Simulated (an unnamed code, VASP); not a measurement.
ZnSiP2: VASP beside the unnamed code

File INCAR:

```
SYSTEM = ZnSiP2
PREC     = Accurate       ! precision mode
ENCUT    = 500            ! plane-wave cutoff, eV
EDIFF    = 1E-6           ! SCF threshold, eV
ISMEAR   = -1             ! smearing method
SIGMA    = 0.05           ! smearing width, eV
LREAL    = .False.        ! projectors in reciprocal space
LASPH    = .True.         ! aspherical terms in the spheres
NELM     = 120            ! most SCF steps
ALGO     = Normal         ! electronic algorithm
ISIF     = 2              ! what is computed and relaxed
LWAVE    = .False.        ! write WAVECAR
LCHARG   = .False.        ! write CHGCAR
GGA      = PS             ! functional
NBANDS   = 36             ! bands
GGA_COMPAT= .False.
```

KPOINTS

```
Automatic mesh
0
Gamma
  7 7 7
  0 0 0
```

File POSCAR:

```
ZnSiP2
1.0
   -2.7393970699      2.7393970699      5.3326062938
    2.7393970699     -2.7393970699      5.3326062938
    2.7393970699      2.7393970699     -5.3326062938
Zn P Si
2 4 2
Direct
    0.7500000000      0.2500000000      0.5000000000
    0.0000000000      0.0000000000      0.0000000000
    0.1423012000      0.6250000000      0.0173012000
    0.6076988000      0.1250000000      0.9826988000
    0.8750000000      0.8576988000      0.4826988000
    0.3750000000      0.3923012000      0.5173012000
    0.2500000000      0.7500000000      0.5000000000
    0.5000000000      0.5000000000      0.0000000000
```

Contents of input.yaml:

```yaml
crystal:
  lattice:
    - [-2.7393970699, 2.7393970699, 5.3326062938]
    - [2.7393970699, -2.7393970699, 5.3326062938]
    - [2.7393970699, 2.7393970699, -5.3326062938]
  atoms:
    - { symbol: Zn, position: [0.75, 0.25, 0.5] }
    - { symbol: Zn, position: [0.0, 0.0, 0.0] }
    - { symbol: P, position: [0.1423012, 0.625, 0.0173012] }
    - { symbol: P, position: [0.6076988, 0.125, 0.9826988] }
    - { symbol: P, position: [0.875, 0.8576988, 0.4826988] }
    - { symbol: P, position: [0.375, 0.3923012, 0.5173012] }
    - { symbol: Si, position: [0.25, 0.75, 0.5] }
    - { symbol: Si, position: [0.5, 0.5, 0.0] }
kpoints:
  mp_grid: { grid: [7, 7, 7] }
scf:
  occupations: { method: fermi_dirac, width: 0.05 }
hamiltonian:
  xc: pbesol
  pseudopotentials: { kind: all_electron, lapw: { basis_error: 0.001 } }
output:
  forces: true
  stress: true
  eigenvalues: true
```

Change from the starting cell: volume scaled by 1.06.

Alike in both runs: task single point; functional PBEsol; k mesh 7 × 7 × 7; occupations fermi-dirac, width 0.05 eV; no spin polarisation.

|  | VASP | unnamed code |
| --- | --- | --- |
| version | VASP 6.6.1 | unnamed code |
| potentials or method | VASP PAW PBE potentials, release 64 (Zn, P, Si), cutoff 500 eV | all-electron LAPW, scalar-relativistic |

The unnamed code gave:

```
gap on the k mesh at the Fermi level (eV) : 1.31
least direct gap on the mesh (eV)         : 1.31
pressure (GPa)                            : -5.3
rms of the force components (eV/Å)        : 0.013
```

Task: What did VASP give for the same quantities?

Result: gap on the k mesh at the Fermi level (eV): 1.31; least direct gap on the mesh (eV): 1.31; pressure (GPa): -5.2; rms of the force components (eV/Å): 0.007.

VASP's potentials were made for PBE, not for PBEsol. Atom by atom the forces differ by 0.006 eV/Å (rms over components). The unnamed code ran all-electron here, and VASP with PAW potentials.

Cost of the runs:

|  | VASP | unnamed code |
| --- | --- | --- |
| wall time | not given | 64 s |
| run on | 1 core | 4 threads |
| processor | Intel Xeon Platinum 8488C (Sapphire Rapids) | Intel Xeon Platinum 8375C (Ice Lake) |
| launch command | `mpirun -np 1 vasp_std > vasp.out` | `dft run input.yaml --threads 4 --pin off --max-ram 12288MiB --backend cpu --events-out ev --progress --plain --runs-dir out` |

Each run was timed once on a host shared with other jobs, which can slow it. A time includes anything else that the run computed. The unnamed code was a development build.
